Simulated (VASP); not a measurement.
# W (I4/mmm) in VASP: a series of runs

Runs on W. Level: LDA. Tasks: single point.

Everything below comes from runs of VASP 6.6.1. Logs are shortened: lines on timing, memory, paths and dates and some standing lists are left out, and cuts for length are marked.

## 1. The cell of the first run

It takes space group I4/mmm (No. 139, tetragonal). Conventional cell: a = 3.021 Å, b = 3.021 Å, c = 3.474 Å, α = 90.00°, β = 90.00°, γ = 90.00°. Within 3.6 Å of W (site symmetry 4/mmm) lie 14 W at 2.75 to 3.47 Å.

## 2. Single point, LDA

Contents of INCAR:

```
SYSTEM = W
PREC = Accurate
ENCUT = 500
EDIFF = 1E-6
ISMEAR = -1
SIGMA = 0.1
LREAL = .FALSE.
LASPH = .TRUE.
NELM = 120
ALGO = Normal
ISIF = 2
LWAVE = .FALSE.
LCHARG = .FALSE.
GGA = CA
NBANDS = 13
GGA_COMPAT = .FALSE.
```

Contents of KPOINTS:

```
Automatic mesh
0
G
  14 14 14
  0 0 0
```

Contents of POSCAR:

```
W
1.0
   -1.5103185817      1.5103185817      1.7368663689
    1.5103185817     -1.5103185817      1.7368663689
    1.5103185817      1.5103185817     -1.7368663689
W
1
Direct
    0.0000000000      0.0000000000      0.0000000000
```

Potentials or basis: VASP PAW LDA potentials, release 64 (W_sv).

Run with:

```console
$ cat potpaw_LDA.64/W_sv/POTCAR > POTCAR
$ mpirun -np 1 vasp_std > vasp.out
```

OUTCAR:

```text
SYSTEM = W
   PREC = Accurate
   ENCUT = 500
   EDIFF = 1E-6
   ISMEAR = -1
   LREAL = .FALSE.
   LASPH = .TRUE.
   NELM = 120
   ISIF = 2
   GGA = CA

 ion  position               nearest neighbor table
   1  0.000  0.000  0.000-

  LATTYP: Found a body centered tetragonal cell.
 ALAT       =     3.0206371634
 C/A-ratio  =     1.1500000000

  Lattice vectors:

 A1 = (  -1.5103185817,   1.5103185817,   1.7368663689)
 A2 = (   1.5103185817,  -1.5103185817,   1.7368663689)
 A3 = (   1.5103185817,   1.5103185817,  -1.7368663689)

Analysis of symmetry for initial positions (statically):
=====================================================================
 Subroutine PRICEL returns:
 Original cell was already a primitive cell.

 Routine SETGRP: Setting up the symmetry group for a
 body centered tetragonal supercell.

 Subroutine GETGRP returns: Found 16 space group operations
 (whereof 16 operations were pure point group operations)
 out of a pool of 16 trial point group operations.

The static configuration has the point symmetry D_4h.

Analysis of symmetry for dynamics (positions and initial velocities):
=====================================================================
 Subroutine PRICEL returns:
 Original cell was already a primitive cell.

 Routine SETGRP: Setting up the symmetry group for a
 body centered tetragonal supercell.

 Subroutine GETGRP returns: Found 16 space group operations
 (whereof 16 operations were pure point group operations)
 out of a pool of 16 trial point group operations.

The dynamic configuration has the point symmetry D_4h.

 Subroutine INISYM returns: Found 16 space group operations
 (whereof 16 operations are pure point group operations),
 and found     1 'primitive' translations

----------------------------------------------------------------------------------------

                                     Primitive cell

  volume of cell :      15.8476

  direct lattice vectors                    reciprocal lattice vectors
    -1.510318582  1.510318582  1.736866369     0.000000000  0.331055981  0.287874766
     1.510318582 -1.510318582  1.736866369     0.331055981  0.000000000  0.287874766
     1.510318582  1.510318582 -1.736866369     0.331055981  0.331055981  0.000000000

  length of vectors
     2.752967348  2.752967348  2.752967348     0.438713966  0.438713966  0.468183859

  position of ions in fractional coordinates (direct lattice)
     0.000000000  0.000000000  0.000000000

  ion indices of the primitive-cell ions
   primitive index   ion index
                 1           1

----------------------------------------------------------------------------------------

 KPOINTS: Automatic mesh

Automatic generation of k-mesh.
 Grid dimensions read from file:
 generate k-points for:   14   14   14

 Generating k-lattice:

  Cartesian coordinates                     Fractional coordinates (reciprocal lattice)
     0.000000000  0.023646856  0.020562483     0.071428571  0.000000000  0.000000000
     0.023646856  0.000000000  0.020562483     0.000000000  0.071428571  0.000000000
     0.023646856  0.023646856  0.000000000     0.000000000  0.000000000  0.071428571

  Length of vectors
     0.031336712  0.031336712  0.033441704

  Shift w.r.t. Gamma in fractional coordinates (k-lattice)
     0.000000000  0.000000000  0.000000000

 Subroutine IBZKPT returns following result:
 ===========================================

 Found    244 irreducible k-points:

 Following reciprocal coordinates:
            Coordinates               Weight
  0.000000  0.000000  0.000000      1.000000
  0.071429  0.000000 -0.000000      8.000000
  0.142857 -0.000000  0.000000      8.000000
  0.214286 -0.000000  0.000000      8.000000
  0.285714  0.000000  0.000000      8.000000
  0.357143  0.000000 -0.000000      8.000000
[... 16 lines left out ...]
  0.214286  0.142857  0.000000     16.000000
  0.285714  0.142857  0.000000     16.000000
 [... further k-points ...]
   k-points           NKPTS =    244   k-points in BZ     NKDIM =    244   number of bands    NBANDS=     13
   number of dos      NEDOS =    301   number of ions     NIONS =      1
   total plane-waves  NPLWV =   8000
   dimension x,y,z NGX =    20 NGY =   20 NGZ =   20
   dimension x,y,z NGXF=    40 NGYF=   40 NGZF=   40
   ions per type =               1
   NGX,Y,Z   is equivalent  to a cutoff of  12.08, 12.08, 12.08 a.u.
   NGXF,Y,Z  is equivalent  to a cutoff of  24.16, 24.16, 24.16 a.u.
 SYSTEM =  W
   PREC   = accura    normal or accurate (medium, high low for compatibility)
   ISTART =      0    job   : 0-new  1-cont  2-samecut
   ICHARG =      2    charge: 1-file 2-atom 10-const
   ISPIN  =      1    spin polarized calculation?
   LNONCOLLINEAR =      F non collinear calculations
   LSORBIT =      F    spin-orbit coupling
   LASPH  =      T    aspherical Exc in radial PAW
   ENCUT  =  500.0 eV  36.75 Ry    6.06 a.u.   5.02  5.02  5.02*2*pi/ulx,y,z
   NELM   =    120;   NELMIN=  2; NELMDL= -5     # of ELM steps
   EDIFF  = 0.1E-05   stopping-criterion for ELM
   LREAL  =      F    real-space projection
   EDIFFG = 0.1E-04   stopping-criterion for IOM
   NSW    =      0    number of steps for IOM
   IBRION =     -1    ionic relax: 0-MD 1-quasi-New 2-CG
   NFREE  =      0    steps in history (QN), initial steepest desc. (CG)
   ISIF   =      2    stress and relaxation
   ISYM   =      2    0-nonsym 1-usesym 2-fastsym
   POTIM  = 0.5000    time-step for ionic-motion
   TEBEG  =    0.0;   TEEND  =   0.0 temperature during run
   PSTRESS=    0.0 pullay stress
   NELECT =      14.0000    total number of electrons
   NUPDOWN=      -1.0000    fix difference up-down
   EMIN   =  10.00;   EMAX   =-10.00  energy-range for DOS
   EFERMI =   0.00;   METHOD = LEGACY
   ISMEAR =    -1;   SIGMA  =   0.10  broadening in eV -4-tet -1-fermi 0-gaus
   EFERMI_NEDOS =   21; number of points for ismear=-14 and -15
   IALGO  =     38    algorithm
   IMIX   =      4    mixing-type and parameters
     AMIX     =   0.40;   BMIX     =  1.00
     AMIX_MAG =   1.60;   BMIX_MAG =  1.00
  volume/ion in A,a.u.               =      15.85       106.94
  Fermi-wavevector in a.u.,A,eV,Ry     =   1.570832  2.968442 33.572544  2.467512
  Thomas-Fermi vector in A             =   2.672506
   LORBIT       =      0    0 simple, 1 ext, 2 COOP (PROOUT), +10 PAW based schemes
   GGA     = CA    functional components
   LHFCALC =     F    Hartree Fock is set to
   AEXX    =    0.0000 exact exchange contribution
   IVDW    =     0    specifies the selected vdW correction
   LEPSILON=     F    determine dielectric tensor
   LRPA    =     F    only Hartree local field effects (RPA)
 non-spin polarized calculation
  energy-cutoff  :      500.00
  volume of cell :       15.85
 maximum number of plane-waves:       418
   NGX = 11   NGY = 11   NGZ = 11

 number of electron      13.9999998 magnetization

 Free energy of the ion-electron system (eV)
  ---------------------------------------------------
  ext. energy  EPLUGINS =         0.00000000
  ---------------------------------------------------
  free energy    TOTEN  =       -13.93086410 eV

  energy without entropy =      -13.90876283  energy(sigma->0) =      -13.91981347

 E-fermi :  11.2920     XC(G=0): -13.8284

 val. band max:       11.2875013635   @ k =  -0.1429   0.5000   0.1429
 cond. band min:      11.3347787081   @ k =  -0.3571   0.5000   0.2857
 fundamental gap:      0.0472773446
 Fermi energy:        11.2919980752

 k-point     1 :       0.0000    0.0000    0.0000
  band No.  band energies     occupation
      1     -62.4063      2.00000
      2     -26.2221      2.00000
      3     -26.2163      2.00000
      4     -26.2163      2.00000
      5       1.7735      2.00000
      6       9.7283      2.00000
      7       9.7283      2.00000
      8      11.3619      0.66403
      9      12.1883      0.00026
     10      14.3172      0.00000
     11      24.4961      0.00000
     12      26.9693      0.00000
     13      26.9693      0.00000

 k-point     2 :       0.0714    0.0000   -0.0000
  band No.  band energies     occupation
      1     -62.3997      2.00000
      2     -26.2898      2.00000
      3     -26.2341      2.00000
      4     -26.2201      2.00000
      5       2.0120      2.00000
      6       9.7043      2.00000
      7       9.8016      2.00000
      8      11.3713      0.62322
      9      12.0918      0.00067
     10      14.1928      0.00000
     11      24.9468      0.00000
     12      27.1489      0.00000
     13      27.3726      0.00000

 k-point     3 :       0.1429   -0.0000    0.0000
  band No.  band energies     occupation
      1     -62.3813      2.00000
      2     -26.4849      2.00000
      3     -26.2838      2.00000
      4     -26.2225      2.00000
      5       2.6804      2.00000
      6       9.5731      2.00000
      7       9.8208      2.00000
      8      11.6373      0.06134
      9      11.9633      0.00243
     10      13.9414      0.00000
     11      25.8675      0.00000
     12      27.3662      0.00000
     13      28.5278      0.00000
[... 305 lines left out ...]
 k-point    23 :       0.2143    0.1429    0.0000
  band No.  band energies     occupation
      1     -62.3154      2.00000
      2     -27.0597      2.00000
      3     -26.5036      2.00000
      4     -26.2694      2.00000
      5       5.0828      2.00000
      6       8.5935      2.00000
      7       9.3441      2.00000
      8      12.2715      0.00011
      9      13.1455      0.00000
     10      15.0743      0.00000
     11      24.7684      0.00000
     12      28.3009      0.00000
     13      30.0466      0.00000

 k-point    24 :       0.2857    0.1429    0.0000
  band No.  band energies     occupation
      1     -62.2905      2.00000
      2     -27.2583      2.00000
      3     -26.5968      2.00000
      4     -26.2861      2.00000
      5       5.7001      2.00000
      6       8.6516      2.00000
      7       9.3030      2.00000
      8      12.3521      0.00005
      9      13.5245      0.00000
     10      16.5957      0.00000
     11      23.5545      0.00000
     12      26.7156      0.00000
     13      29.6326      0.00000

 [... further k-points ...]

------------------------ aborting loop because EDIFF is reached ----------------------------------------

  FORCE on cell =-STRESS in cart. coord.  units (eV):
  Direction    XX          YY          ZZ          XY          YZ          ZX
  --------------------------------------------------------------------------------------
  -------------------------------------------------------------------------------------
  Total        0.5929209      0.5929209     -2.4886525      0.0000000      0.0000000      0.0000000
  in kB       59.9437392     59.9437392   -251.6003904      0.0000000      0.0000000      0.0000000
  external PRESSURE =     -43.9043040 kB  Pullay stress =       0.0000000 kB

 VOLUME and BASIS-vectors are now :
 -----------------------------------------------------------------------------
  energy-cutoff  :      500.00
  volume of cell :       15.85
      direct lattice vectors                 reciprocal lattice vectors
    -1.510318582  1.510318582  1.736866369     0.000000000  0.331055981  0.287874766
     1.510318582 -1.510318582  1.736866369     0.331055981  0.000000000  0.287874766
     1.510318582  1.510318582 -1.736866369     0.331055981  0.331055981  0.000000000

 POSITION                                       TOTAL-FORCE (eV/Angst)
 -----------------------------------------------------------------------------------
      0.00000      0.00000      0.00000        -0.000000      0.000000      0.000000
 -----------------------------------------------------------------------------------
    total drift:                                0.000000     -0.000000      0.000000

  FREE ENERGIE OF THE ION-ELECTRON SYSTEM (eV)
  ---------------------------------------------------
  free  energy   TOTEN  =       -13.9308641019 eV

  energy  without entropy=      -13.9087628333  energy(sigma->0) =      -13.91981347
```

It took 28 s on 1 thread of Intel Xeon 8481C, shared host; peak memory 0.15 GiB.

What came out:

- Free energy: -13.9309 eV
- Pressure: -4.4 GPa
- Band gap on the k mesh: zero (bands 7 and 8 overlap by 5.81 eV)

Stress tensor (GPa, compression positive):
```
  5.99   0.00   0.00
  0.00   5.99   0.00
  0.00   0.00 -25.16
```

Caveat: the stress differs along the axes, from -25 to 6 GPa; spin-orbit coupling is left out, which moves the levels of the heavy elements.

[end of part 1 of 2]

The gap in the log of VASP goes by the Fermi energy; the results here count the filled bands.